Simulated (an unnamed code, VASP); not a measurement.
## Two plane-wave programs on LaMg3

```
CELL_PARAMETERS angstrom
4.75265 0.00000 0.00000
0.00000 4.75265 0.00000
0.00000 0.00000 4.96687
ATOMIC_POSITIONS crystal
La 0.97896 0.00000 0.00000
Mg 0.50000 0.00000 0.50000
Mg 0.50000 0.50000 0.00000
Mg 0.00000 0.50000 0.50000
```

Alike in both runs: task single point; functional LDA; k mesh 5 × 5 × 5; no spin polarisation.

```csv
,VASP,unnamed code
version,VASP 6.6.1,unnamed code
potentials or method,"VASP PAW LDA potentials, release 64 (La, Mg)","plane waves, PAW"
plane-wave cutoff (eV),520,420
occupations,"methfessel-paxton of order 1, width 0.15 eV","cold, width 0.15 eV"
valence electrons in the cell,17,41
```

|  | VASP | unnamed code | unnamed code less VASP |
| --- | --- | --- | --- |
| rms of the force components (eV/Å) | 0.157 | 0.156 | -0.0016 |

LDA's correlation is that of Perdew and Zunger in VASP and of Perdew and Wang (1992) in the unnamed code. Atom by atom the forces differ by 0.002 eV/Å (rms over components). VASP's potentials hold 17 valence electrons a cell and the unnamed code's 41, so a difference there can come from the potentials and not from the codes.

Neither program's run includes spin-orbit coupling.
